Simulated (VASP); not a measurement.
# Ir (Pm-3m) in VASP: notebook

Ir is run at these levels: r2SCAN; tasks: single point, relaxation of cell and atoms.

Program: VASP 6.6.1. These are calculated values, not measurements. Logs are shortened: lines on timing, memory, paths and dates and some standing lists are left out, and cuts for length are marked.

**1. The cell of the first run**

Symmetry: Pm-3m, No. 221, cubic system. The conventional cell has a = 2.586 Å, b = 2.586 Å, c = 2.586 Å, α = 90.00°, β = 90.00°, γ = 90.00°. Ir (site symmetry m-3m) has 6 Ir at 2.59 Å within 3.4 Å.

This isn't the form of Ir at room conditions, which is fcc.

**2. Single point, r2SCAN, collinear spin (17.30 Å³/atom)**

File POSCAR:

```
Ir
1.0
    2.5864259046      0.0000000000      0.0000000000
    0.0000000000      2.5864259046      0.0000000000
    0.0000000000      0.0000000000      2.5864259046
Ir
1
Direct
    0.0000000000      0.0000000000      0.0000000000
```

File INCAR.step1:

```
  PREC = Accurate
  ENCUT = 620
  ISMEAR = -1
  SIGMA = 0.05
  LREAL = False
  LASPH = True
  NELM = 200
  ISPIN = 2
  MAGMOM = 1
  LMAXMIX = 4
  NBANDS = 18
  GGA = PE
  ALGO = Normal
  EDIFF = 1E-5
  LWAVE = True
  LCHARG = False
  GGA_COMPAT = False
```

File INCAR.step2:

```
  PREC = Accurate
  ENCUT = 620
  EDIFF = 1E-6
  ISMEAR = -1
  SIGMA = 0.05
  LREAL = False
  LASPH = True
  NELM = 200
  ALGO = Normal
  ISIF = 2
  LWAVE = False
  LCHARG = False
  ISPIN = 2
  MAGMOM = 1
  LORBIT = 11
  LMAXMIX = 4
  METAGGA = R2SCAN
  LMIXTAU = True
  NBANDS = 18
  ISTART = 1
  GGA_COMPAT = False
```

File KPOINTS:

```
Automatic mesh
0
Gamma
  14 14 14
```

Potentials or basis: VASP PAW PBE potentials, release 64 (Ir_sv_GW).

On the command line:

```
$ cat potpaw_PBE.64/Ir_sv_GW/POTCAR > POTCAR
$ cp INCAR.step1 INCAR
$ mpirun -np 1 vasp_std > vasp.out
$ cp INCAR.step2 INCAR
$ mpirun -np 1 vasp_std > vasp.out
```

OUTCAR:

```text
PREC = Accurate
   ENCUT = 620
   EDIFF = 1E-6
   ISMEAR = -1
   LREAL = False
   LASPH = True
   NELM = 200
   ISIF = 2
   ISPIN = 2
   LORBIT = 11
   METAGGA = R2SCAN
   ISTART = 1

 ion  position               nearest neighbor table
   1  0.000  0.000  0.000-

  LATTYP: Found a simple cubic cell.
 ALAT       =     2.5864259046

  Lattice vectors:

 A1 = (   2.5864259046,   0.0000000000,   0.0000000000)
 A2 = (   0.0000000000,   2.5864259046,   0.0000000000)
 A3 = (   0.0000000000,   0.0000000000,   2.5864259046)

Analysis of symmetry for initial positions (statically):
=====================================================================
 Subroutine PRICEL returns:
 Original cell was already a primitive cell.

 Routine SETGRP: Setting up the symmetry group for a
 simple cubic supercell.

 Subroutine GETGRP returns: Found 48 space group operations
 (whereof 48 operations were pure point group operations)
 out of a pool of 48 trial point group operations.

The static configuration has the point symmetry O_h .

Analysis of symmetry for dynamics (positions and initial velocities):
=====================================================================
 Subroutine PRICEL returns:
 Original cell was already a primitive cell.

 Routine SETGRP: Setting up the symmetry group for a
 simple cubic supercell.

 Subroutine GETGRP returns: Found 48 space group operations
 (whereof 48 operations were pure point group operations)
 out of a pool of 48 trial point group operations.

The dynamic configuration has the point symmetry O_h .

Analysis of structural, dynamic, and magnetic symmetry:
=====================================================================
 Subroutine PRICEL returns:
 Original cell was already a primitive cell.

 Routine SETGRP: Setting up the symmetry group for a
 simple cubic supercell.

 Subroutine GETGRP returns: Found 48 space group operations
 (whereof 48 operations were pure point group operations)
 out of a pool of 48 trial point group operations.

The overall configuration has the point symmetry O_h .

 Subroutine INISYM returns: Found 48 space group operations
 (whereof 48 operations are pure point group operations),
 and found     1 'primitive' translations

----------------------------------------------------------------------------------------

                                     Primitive cell

  volume of cell :      17.3022

  direct lattice vectors                    reciprocal lattice vectors
     2.586425905  0.000000000  0.000000000     0.386633925  0.000000000  0.000000000
     0.000000000  2.586425905  0.000000000     0.000000000  0.386633925  0.000000000
     0.000000000  0.000000000  2.586425905     0.000000000  0.000000000  0.386633925

  length of vectors
     2.586425905  2.586425905  2.586425905     0.386633925  0.386633925  0.386633925

  position of ions in fractional coordinates (direct lattice)
     0.000000000  0.000000000  0.000000000

  ion indices of the primitive-cell ions
   primitive index   ion index
                 1           1

----------------------------------------------------------------------------------------

 KPOINTS: Automatic mesh

Automatic generation of k-mesh.
 Grid dimensions read from file:
 generate k-points for:   14   14   14

 Generating k-lattice:

  Cartesian coordinates                     Fractional coordinates (reciprocal lattice)
     0.027616709  0.000000000  0.000000000     0.071428571  0.000000000  0.000000000
     0.000000000  0.027616709  0.000000000     0.000000000  0.071428571  0.000000000
     0.000000000  0.000000000  0.027616709     0.000000000  0.000000000  0.071428571

  Length of vectors
     0.027616709  0.027616709  0.027616709

  Shift w.r.t. Gamma in fractional coordinates (k-lattice)
     0.000000000  0.000000000  0.000000000

 Subroutine IBZKPT returns following result:
 ===========================================

 Found    120 irreducible k-points:

 Following reciprocal coordinates:
            Coordinates               Weight
  0.000000  0.000000  0.000000      1.000000
[... 44 lines left out ...]
  ---------------------------------------------------
  free energy    TOTEN  =       -51.86620047 eV

  energy without entropy =      -51.85654022  energy(sigma->0) =      -51.86137035

 E-fermi :   9.0175     XC(G=0): -14.1282

 val. band max:        8.9855409383   @ k =   0.1429   0.1429   0.0714
 cond. band min:       9.0553792998   @ k =   0.2143   0.0000   0.0000
 fundamental gap:      0.0698383615
 Fermi energy:         9.0174602247

 spin component 1

 k-point     1 :       0.0000    0.0000    0.0000
  band No.  band energies     occupation
      1     -85.2342      1.00000
      2     -41.1130      1.00000
      3     -41.1130      1.00000
      4     -41.1130      1.00000
      5      -0.1294      1.00000
      6       3.0064      1.00000
[... 10 lines left out ...]
     17      37.1209      0.00000
     18      37.1209      0.00000

 k-point     2 :       0.0714    0.0000    0.0000
  band No.  band energies     occupation
      1     -85.2317      1.00000
      2     -41.1503      1.00000
      3     -41.1099      1.00000
      4     -41.1099      1.00000
      5       0.0318      1.00000
      6       3.0393      1.00000
[... 10 lines left out ...]
     17      37.2971      0.00000
     18      37.2971      0.00000
[... 442 lines left out ...]
 k-point    24 :       0.3571    0.2143    0.0000
  band No.  band energies     occupation
      1     -85.1771      1.00000
      2     -41.6783      1.00000
      3     -41.3451      1.00000
      4     -41.0389      1.00000
      5       3.1739      1.00000
      6       4.6175      1.00000
[... 10 lines left out ...]
     17      37.7819      0.00000
     18      38.7212      0.00000

 [... further k-points ...]

 spin component 2

 k-point     1 :       0.0000    0.0000    0.0000
  band No.  band energies     occupation
      1     -85.2342      1.00000
      2     -41.1130      1.00000
      3     -41.1130      1.00000
      4     -41.1130      1.00000
      5      -0.1294      1.00000
      6       3.0064      1.00000
[... 10 lines left out ...]
     17      37.1209      0.00000
     18      37.1209      0.00000

 k-point     2 :       0.0714    0.0000    0.0000
  band No.  band energies     occupation
      1     -85.2317      1.00000
      2     -41.1503      1.00000
      3     -41.1099      1.00000
      4     -41.1099      1.00000
      5       0.0318      1.00000
      6       3.0393      1.00000
[... 10 lines left out ...]
     17      37.2971      0.00000
     18      37.2971      0.00000
[... 442 lines left out ...]
 k-point    24 :       0.3571    0.2143    0.0000
  band No.  band energies     occupation
      1     -85.1771      1.00000
      2     -41.6783      1.00000
      3     -41.3451      1.00000
      4     -41.0389      1.00000
      5       3.1740      1.00000
      6       4.6175      1.00000
[... 10 lines left out ...]
     17      37.7819      0.00000
     18      38.7212      0.00000

 [... further k-points ...]
[... 5 lines left out ...]
  --------------------------------------------------------------------------------------
  -------------------------------------------------------------------------------------
  Total       -1.1612050     -1.1612050     -1.1612050      0.0000000      0.0000000     -0.0000000
  in kB     -107.5274538   -107.5274538   -107.5274538      0.0000000      0.0000000     -0.0000000
  external PRESSURE =    -107.5274538 kB  Pullay stress =       0.0000000 kB

 VOLUME and BASIS-vectors are now :
 -----------------------------------------------------------------------------
  energy-cutoff  :      620.00
  volume of cell :       17.30
      direct lattice vectors                 reciprocal lattice vectors
     2.586425905  0.000000000  0.000000000     0.386633925  0.000000000  0.000000000
     0.000000000  2.586425905  0.000000000     0.000000000  0.386633925  0.000000000
     0.000000000  0.000000000  2.586425905     0.000000000  0.000000000  0.386633925

 POSITION                                       TOTAL-FORCE (eV/Angst)
 -----------------------------------------------------------------------------------
      0.00000      0.00000      0.00000         0.000000      0.000000      0.000000
 -----------------------------------------------------------------------------------
    total drift:                                0.000000     -0.000000     -0.000000

  FREE ENERGIE OF THE ION-ELECTRON SYSTEM (eV)
  ---------------------------------------------------
  free  energy   TOTEN  =       -51.8662004686 eV

  energy  without entropy=      -51.8565402227  energy(sigma->0) =      -51.86137035

 total charge

# of ion       s       p       d       f       tot
--------------------------------------------------
    1        3.901   6.055   6.394   0.019  16.370

 magnetization (x)

# of ion       s       p       d       f       tot
--------------------------------------------------
    1       -0.000   0.000   0.000   0.000   0.000
```

It took 4.4 min on 1 thread of AMD EPYC 7R13 (Zen 3), shared host; peak memory 0.19 GiB.

Results:

```yaml
Free_energy: -51.8662 eV
Pressure: -10.8 GPa
Net_moment: 0.00 μB per cell
Valence_electrons_inside_the_program's_atomic_spheres: Ir 16.37
```

Caveat: the cell stands under tension; the PAW data sets were made with another functional, which shifts forces and pressure a little; spin-orbit coupling is left out, which moves the levels of the heavy elements.

**3. Single point, r2SCAN, collinear spin (16.64 Å³/atom)**

This run uses another cell than the first one, of 16.64 Å³/atom.

File POSCAR:

```
Ir
1.0
    2.5528321554      0.0000000000      0.0000000000
    0.0000000000      2.5528321554      0.0000000000
    0.0000000000      0.0000000000      2.5528321554
Ir
1
Direct
    0.0000000000      0.0000000000      0.0000000000
```

File INCAR.step1:

```
  ALGO = Normal
  EDIFF = 1E-5
  ENCUT = 620
  GGA = PE
  GGA_COMPAT = F
  ISMEAR = -1
  ISPIN = 2
  LASPH = T
  LCHARG = F
  LMAXMIX = 4
  LREAL = F
  LWAVE = T
  MAGMOM = 1
  NBANDS = 18
  NELM = 200
  PREC = Accurate
  SIGMA = 0.05
```

File INCAR.step2:

```
  ALGO = Normal
  EDIFF = 1E-6
  ENCUT = 620
  GGA_COMPAT = F
  ISIF = 2
  ISMEAR = -1
  ISPIN = 2
  ISTART = 1
  LASPH = T
  LCHARG = F
  LMAXMIX = 4
  LMIXTAU = T
  LORBIT = 11
  LREAL = F
  LWAVE = F
  MAGMOM = 1
  METAGGA = R2SCAN
  NBANDS = 18
  NELM = 200
  PREC = Accurate
  SIGMA = 0.05
```

File KPOINTS:

```
k-points
0
Gamma
  14 14 14
```

Potentials or basis: VASP PAW PBE potentials, release 64 (Ir_sv_GW).

On the command line:

```
$ cat potpaw_PBE.64/Ir_sv_GW/POTCAR > POTCAR
$ cp INCAR.step1 INCAR
$ mpirun -np 1 vasp_std > vasp.out
$ cp INCAR.step2 INCAR
$ mpirun -np 1 vasp_std > vasp.out
```

It took 5.7 min on 1 thread of AMD EPYC 7R43 (Zen 3), shared host; peak memory 0.18 GiB.

It converged, with:

- Free energy: -51.8896 eV
- Pressure: -1.3 GPa
- Net moment: 0.00 μB per cell
- Valence electrons inside the program's atomic spheres: Ir 16.48

Levels at points of the mesh, in eV from the Fermi level:
Spin up:
```csv
k point,band 6,band 7,band 8,band 9,band 10,band 11
"(0.00, 0.00, 0.00)",-6.35,-6.35,1.36,1.36,1.36,16.18
"(0.50, 0.00, 0.00)",-5.59,-1.57,-1.57,-0.77,1.65,6.35
"(0.50, 0.50, 0.00)",-4.99,-1.02,-1.02,3.59,4.80,4.80
"(0.50, 0.50, 0.50)",-5.49,-5.49,3.79,3.79,9.82,11.30
```
Spin down:
| k point | band 6 | band 7 | band 8 | band 9 | band 10 | band 11 |
| --- | --- | --- | --- | --- | --- | --- |
| (0.00, 0.00, 0.00) | -6.35 | -6.35 | 1.36 | 1.36 | 1.36 | 16.18 |
| (0.50, 0.00, 0.00) | -5.59 | -1.57 | -1.57 | -0.77 | 1.65 | 6.35 |
| (0.50, 0.50, 0.00) | -4.99 | -1.02 | -1.02 | 3.59 | 4.80 | 4.80 |
| (0.50, 0.50, 0.50) | -5.49 | -5.49 | 3.79 | 3.79 | 9.82 | 11.30 |

Caveat: the PAW data sets were made with another functional, which shifts forces and pressure a little; spin-orbit coupling is left out, which moves the levels of the heavy elements.

**4. Relaxation of cell and atoms, r2SCAN, collinear spin**

This run uses another cell than the first one, of 15.28 Å³/atom.

File POSCAR:

```
Ir
1.0
    2.4815209647      0.0000000000      0.0000000000
    0.0000000000      2.4815209647      0.0000000000
    0.0000000000      0.0000000000      2.4815209647
Ir
1
Direct
    0.0000000000      0.0000000000      0.0000000000
```

File INCAR.step1:

```
SYSTEM = Ir
PREC = Accurate ; ENCUT = 620
ISMEAR = -1 ; SIGMA = 0.05
LREAL = .False. ; LASPH = .True.
NELM = 200 ; ISPIN = 2
MAGMOM = 1 ; LMAXMIX = 4
GGA = PE ; ALGO = Normal
EDIFF = 1E-5 ; LWAVE = .True.
LCHARG = .False. ; GGA_COMPAT = .False.
IBRION = 2 ; ISIF = 3
EDIFFG = -0.005 ; NELMIN = 4
NSW = 100
```

File INCAR.step2:

```
SYSTEM = Ir
PREC = Accurate ; ENCUT = 620
EDIFF = 1E-7 ; ISMEAR = -1
SIGMA = 0.05 ; LREAL = .False.
LASPH = .True. ; NELM = 200
ALGO = Normal ; ISIF = 3
LWAVE = .False. ; LCHARG = .False.
ISPIN = 2 ; MAGMOM = 1
LORBIT = 11 ; LMAXMIX = 4
METAGGA = R2SCAN ; LMIXTAU = .True.
IBRION = 2 ; NSW = 80
EDIFFG = -0.01 ; ISTART = 1
GGA_COMPAT = .False. ; NELMIN = 4
```

File KPOINTS:

```
Automatic mesh
0
Gamma
  13 13 13
  0 0 0
```

On the command line:

```
$ cat potpaw_PBE.64/Ir_sv_GW/POTCAR > POTCAR
$ cp INCAR.step1 INCAR
$ mpirun -np 1 vasp_std > vasp.out
$ cp INCAR.step2 INCAR
$ mpirun -np 1 vasp_std > vasp.out
```

It took 8.9 min on 1 thread of Intel Xeon 6975P-C (Granite Rapids), shared host; peak memory 0.18 GiB.

Results (log left out):

```yaml
Free_energy: -51.8696 eV
Relaxed_volume: 16.56 Å³/atom
Relaxed_cell: a = 2.549 Å, b = 2.549 Å, c = 2.549 Å, α = 90.00°, β = 90.00°, γ = 90.00°
Space_group_after_relaxing_to_0.1_Å: Pm-3m (No. 221)
Pressure_after_relaxing: 0.1 GPa
Net_moment: 0.00 μB per cell
Valence_electrons_inside_the_program's_atomic_spheres: Ir 16.50
```

Final structure:
```
Ir
1.0
     2.54901    0.00000    0.00000
     0.00000    2.54901    0.00000
     0.00000    0.00000    2.54901
Ir
1
Direct
  0.00000 0.00000 0.00000
```

Levels at points of the mesh, in eV from the Fermi level:
Spin up:
| k point | band 4 | band 5 | band 6 | band 7 | band 8 | band 9 | band 10 | band 11 | band 12 | band 13 |
| --- | --- | --- | --- | --- | --- | --- | --- | --- | --- | --- |
| (0.00, 0.00, 0.00) | -50.14 | -9.49 | -6.34 | -6.34 | 1.43 | 1.43 | 1.43 | 16.27 | 16.27 | 16.27 |
Spin down:
| k point | band 6 | band 7 | band 8 | band 9 | band 10 | band 11 |
| --- | --- | --- | --- | --- | --- | --- |
| (0.00, 0.00, 0.00) | -6.34 | -6.34 | 1.43 | 1.43 | 1.43 | 16.27 |

Caveat: the PAW data sets were made with another functional, which shifts forces and pressure a little; spin-orbit coupling is left out, which moves the levels of the heavy elements.

**5. Single point, r2SCAN (15.31 Å³/atom)**

This run uses another cell than the first one, of 15.31 Å³/atom.

File POSCAR:

```
Ir
1.0
    2.4833188052      0.0000000000      0.0000000000
    0.0000000000      2.4833188052      0.0000000000
    0.0000000000      0.0000000000      2.4833188052
Ir
1
Direct
    0.0000000000      0.0000000000      0.0000000000
```

File INCAR.step1:

```
SYSTEM = Ir
PREC = Accurate ; ENCUT = 550
ISMEAR = -1 ; SIGMA = 0.1
LREAL = .FALSE. ; LASPH = .TRUE.
NELM = 120 ; NBANDS = 10
GGA = PE ; ALGO = Normal
EDIFF = 1E-5 ; LWAVE = .TRUE.
LCHARG = .FALSE. ; GGA_COMPAT = .FALSE.
```

File INCAR.step2:

```
SYSTEM = Ir
PREC = Accurate ; ENCUT = 550
EDIFF = 1E-6 ; ISMEAR = -1
SIGMA = 0.1 ; LREAL = .FALSE.
LASPH = .TRUE. ; NELM = 120
ALGO = Normal ; ISIF = 2
LWAVE = .FALSE. ; LCHARG = .FALSE.
METAGGA = R2SCAN ; LMIXTAU = .TRUE.
NBANDS = 10 ; ISTART = 1
GGA_COMPAT = .FALSE.
```

File KPOINTS:

```
regular mesh
0
G
  14 14 14
  0 0 0
```

Potentials or basis: VASP PAW PBE potentials, release 64 (Ir).

On the command line:

```
$ cat potpaw_PBE.64/Ir/POTCAR > POTCAR
$ cp INCAR.step1 INCAR
$ mpirun -np 1 vasp_std > vasp.out
$ cp INCAR.step2 INCAR
$ mpirun -np 1 vasp_std > vasp.out
```

Wall time 62 s (1 thread of Intel Xeon (Emerald Rapids), shared host); peak memory 0.15 GiB.

The run converged. Its results:

| Item | Value |
| --- | --- |
| Free energy | -51.2610 eV |
| Pressure | 29.0 GPa |
| Band gap on the k mesh | zero (an odd number of electrons rules out a gap without spin polarisation) |

Levels at points of the mesh, in eV from the Fermi level:
| k point | band 1 | band 2 | band 3 | band 4 | band 5 | band 6 | band 7 | band 8 | band 9 |
| --- | --- | --- | --- | --- | --- | --- | --- | --- | --- |
| (0.00, 0.00, 0.00) | -10.32 | -7.16 | -7.16 | 1.57 | 1.57 | 1.57 | 17.09 | 17.09 | 17.09 |
| (0.50, 0.00, 0.00) | -7.12 | -6.29 | -1.81 | -1.81 | -1.10 | 1.91 | 7.09 | 17.31 | 22.06 |
| (0.50, 0.50, 0.00) | -7.71 | -5.54 | -1.17 | -1.17 | 4.08 | 4.98 | 4.98 | 13.53 | 15.85 |
| (0.50, 0.50, 0.50) | -6.27 | -6.27 | -6.27 | 4.32 | 4.32 | 9.75 | 12.26 | 12.26 | 12.26 |

Caveat: the cell stands under pressure; the PAW data sets were made with another functional, which shifts forces and pressure a little; spin-orbit coupling is left out, which moves the levels of the heavy elements.

**6. Summary**

| task | potentials or basis | spin | cell | k mesh | cutoff (eV) | smearing | gap on the mesh (eV) | pressure (GPa) | moment (μB) |
| --- | --- | --- | --- | --- | --- | --- | --- | --- | --- |
| single point | VASP PAW PBE potentials, release 64 (Ir_sv_GW) | collinear | a = 2.586 Å, 1 atom | 14 × 14 × 14 | 620 | fermi-dirac 0.05 eV | none | -10.8 | 0.00 |
| single point | VASP PAW PBE potentials, release 64 (Ir_sv_GW) | collinear | a = 2.553 Å, 1 atom | 14 × 14 × 14 | 620 | fermi-dirac 0.05 eV | none | -1.3 | 0.00 |
| relaxation of cell and atoms | VASP PAW PBE potentials, release 64 (Ir_sv_GW) | collinear | relaxed from a = 2.482 Å, 1 atom | 13 × 13 × 13 | 620 | fermi-dirac 0.05 eV | none | 0.1 | 0.00 |
| single point | VASP PAW PBE potentials, release 64 (Ir) | off | a = 2.483 Å, 1 atom | 14 × 14 × 14 | 550 | fermi-dirac 0.1 eV | none | 29.0 | - |

Alike in all rows: level r2SCAN.

Caveats: the PAW data sets were made with another functional, which shifts forces and pressure a little; spin-orbit coupling is left out, which moves the levels of the heavy elements; the cell stands under tension (at least some runs); the cell stands under pressure (at least some runs).

Total energies depend on the potentials used, so only differences within one code and one set of settings carry meaning.

The gap in the log of VASP goes by the Fermi energy; the results here count the filled bands.